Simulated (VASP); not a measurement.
MnO2:

```
Mn O
1.0
     4.39830    0.00000    0.00000
     0.00000    4.39830    0.00000
     0.00000    0.00000    2.87300
Mn O
2 4
Direct
  0.00000 0.00000 0.00000
  0.50000 0.50000 0.50000
  0.30515 0.30515 0.00000
  0.19485 0.80515 0.50000
  0.69485 0.69485 0.00000
  0.80515 0.19485 0.50000
```

Base run:

- Program: VASP 6.6.1
- Functional: PBE
- Potentials or basis: VASP PAW PBE potentials, release 64 (Mn_sv, O)
- Cutoff: 700 eV
- k mesh: 5 × 5 × 7
- Occupations: gaussian, width 0.1 eV
- Spin: collinear spin
- Starting moments: [0.14, 0.14, 0.0, 0.0, 0.0, 0.0] μB
- Hubbard terms: Mn d U = 6.3 eV

Its results: band gap on the k mesh zero (filled and empty bands overlap); pressure 12.4 GPa; net moment 6.02 μB per cell; site moments Mn +3.11; O -0.09 μB; largest force 0.121 eV/Å.

Task: The run is repeated on the same cell with these changes: spin from collinear spin to collinear spin, antiferromagnetic start; moments at the start from [0.14, 0.14, 0.0, 0.0, 0.0, 0.0] to [4.5, -4.5, 0.0, 0.0, 0.0, 0.0]. What comes out?

Result: Band gap on the k mesh 0.45 eV; pressure 10.8 GPa; net moment 0.00 μB per cell; site moments Mn +3.03, -3.03; O +0.00, -0.00 (each value once) μB; largest force 0.115 eV/Å.

Caveats: the stress differs along the axes, from 11 to 16 GPa (at least some runs); the stress differs along the axes, from 9 to 14 GPa (at least some runs).

A k mesh can miss the band edges.

Of two timed runs behind this (PBE+U single point; inputs of 6 atoms), the shorter took 4 min of wall time and the longer 4.8 min, on one MPI rank of Intel Xeon Platinum 8259CL (Skylake/Cascade Lake) or Intel Xeon Platinum 8375C (Ice Lake). Launch command: `mpirun -np 1 vasp_std > vasp.out`. The hosts were shared with other jobs.
